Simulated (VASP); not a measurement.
The system is LiF (rocksalt type).

```
Li F
1.0
     0.00000    2.23228    2.23228
     2.23228    0.00000    2.23228
     2.23228    2.23228    0.00000
Li F
1 1
Direct
  0.00000 0.00000 0.00000
  0.50000 0.50000 0.50000
```

| Quantity | Value |
| --- | --- |
| Program | VASP 6.6.1 |
| Task | relaxation of cell and atoms |
| Functional | PBE |
| Potentials or basis | VASP PAW PBE potentials, release 64 (Li_sv, F) |
| Cutoff | 600 eV |
| k mesh | 14 × 14 × 14 |
| Occupations | fermi-dirac, width 0.03 eV |
| Spin | no spin polarisation |

At the start: pressure -11.0 GPa; volume 11.12 Å³/atom.

**Question.** Where does the relaxation end?

**Answer.** Over 5 steps the energy falls by 125.4 meV/atom and the volume is 8.33 Å³/atom (-25.1 %); space group Fm-3m (No. 225, to 0.1 Å) before and after.

The path:
```tsv
step	energy change (eV)	largest force (eV/Å)	pressure (GPa)	volume (Å³)
1	0.0000	0.0000	-11.04	22.25
2	-0.1486	0.0000	-8.65	19.87
3	-0.2441	0.0000	-2.81	17.37
4	-0.2502	0.0000	0.91	16.44
5	-0.2507	0.0000	-0.08	16.66
```

Final structure:
```cif
data_structure
_symmetry_space_group_name_H-M 'P 1'
_symmetry_Int_Tables_number 1
_cell_length_a 2.8665
_cell_length_b 2.8665
_cell_length_c 2.8665
_cell_angle_alpha 60.000
_cell_angle_beta 60.000
_cell_angle_gamma 60.000
_cell_volume 16.66
loop_
_atom_site_label
_atom_site_type_symbol
_atom_site_fract_x
_atom_site_fract_y
_atom_site_fract_z
_atom_site_occupancy
Li1 Li 0.00000 0.00000 0.00000 1
F1 F 0.50000 0.50000 0.50000 1
```

Caveat: the cutoff is under 1.25 times the usual one of these potentials, so pressure, stress and relaxed cells hold a basis-set (Pulay) error; the volume moved by over 15 % at a fixed basis, so the end points are rough.

Time and hardware: a run of the PBE cell relaxation behind this (2 atoms in its input) took 95 s (wall time) on one MPI rank of Intel Xeon Platinum 8259CL (Skylake/Cascade Lake). Launch command: `mpirun -np 1 vasp_std > vasp.out`. The host was shared with other jobs, which can slow a run.
